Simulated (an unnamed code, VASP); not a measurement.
Given: the input of a run of the unnamed code on BAs.

The input input.yaml:

```yaml
crystal:
  lattice:
    - [2.12754933, 0.0, 0.0]
    - [0.0, 3.17406294, 0.0]
    - [0.0, 0.0, 4.95098018]
  atoms:
    - { symbol: B, position: [0.0, 0.5, 0.0] }
    - { symbol: As, position: [0.5, 0.5, 0.5] }
hamiltonian:
  xc: rpbe
  pseudopotentials: { kind: paw }
  dispersion: d3bj
kpoints:
  mp_grid: { grid: [12, 8, 6] }
scf:
  occupations: { method: fermi_dirac, width: 0.05 }
output:
  forces: true
  stress: true
  eigenvalues: true
relax:
  f_tol: 0.01
  max_steps: 40
  cell: { stress_tol: 0.05 }
```

Potentials or basis: unnamed-code PAW.

The run is started by

```sh
$ dft run input.yaml --threads 2 --pin off --max-ram 5632MiB --backend cpu --events-out ev --progress --plain --runs-dir out
```

**Question.** Set up the same calculation for VASP 6.6.1. Potentials there: VASP PAW PBE potentials, release 64 (B, As).

**Answer.** As run (the cutoff follows the program's own potentials):

INCAR

```
ALGO = Normal ; EDIFF = 1E-6
EDIFFG = -0.01 ; ENCUT = 600
GGA = RP ; IBRION = 2
ISIF = 3 ; ISMEAR = -1
IVDW = 12 ; LASPH = T
LCHARG = F ; LREAL = F
LWAVE = F ; NELM = 60
NSW = 60 ; PREC = Accurate
SIGMA = 0.05
```

KPOINTS

```
k-points
0
Gamma
  12 8 6
```

Contents of POSCAR:

```
BAs
1.0
    2.1275493300      0.0000000000      0.0000000000
    0.0000000000      3.1740629400      0.0000000000
    0.0000000000      0.0000000000      4.9509801800
B As
1 1
Direct
    0.0000000000      0.5000000000      0.0000000000
    0.5000000000      0.5000000000      0.5000000000
```

Potentials or basis: VASP PAW PBE potentials, release 64 (B, As).

The run is started by

```sh
$ cat potpaw_PBE.64/B/POTCAR potpaw_PBE.64/As/POTCAR > POTCAR
$ mpirun -np 1 vasp_std > vasp.out
```

Both were run:

|  | VASP | unnamed code | unnamed code less VASP |
| --- | --- | --- | --- |
| gap on the k mesh at the Fermi level, each at its own relaxed structure (eV) | none | none | - |
| relaxed volume (Å³/atom) | 13.69 | 13.66 | -0.022 |
| relaxed cell length with the largest relative difference (Å) | 2.405 | 2.401 | -0.0034 |

VASP's potentials were made for PBE, not for RPBE. A gap of «none» marks a metal or a gap that the smearing closes. VASP's potentials hold 8 valence electrons a cell and the unnamed code's 18, so a difference there can come from the potentials and not from the codes.

Noted on VASP's run: the volume moved by over 15 %. Noted on the unnamed code's run: the volume moved by over 15 %; the plane-wave basis is chosen anew once the cell has moved, so the energies of steps on either side of that aren't comparable.

Time and hardware:

- unnamed code: 28 s of wall time on 2 threads of an Arm Neoverse V2, started by `dft run input.yaml --threads 2 --pin off --max-ram 5632MiB --backend cpu --events-out ev --progress --plain --runs-dir out`.

Each time is that of a single run on a host shared with other jobs, which can slow it. The unnamed code's time covers its whole relaxation, of 16 steps. The unnamed code was a development build. These times show the scale of the cost.
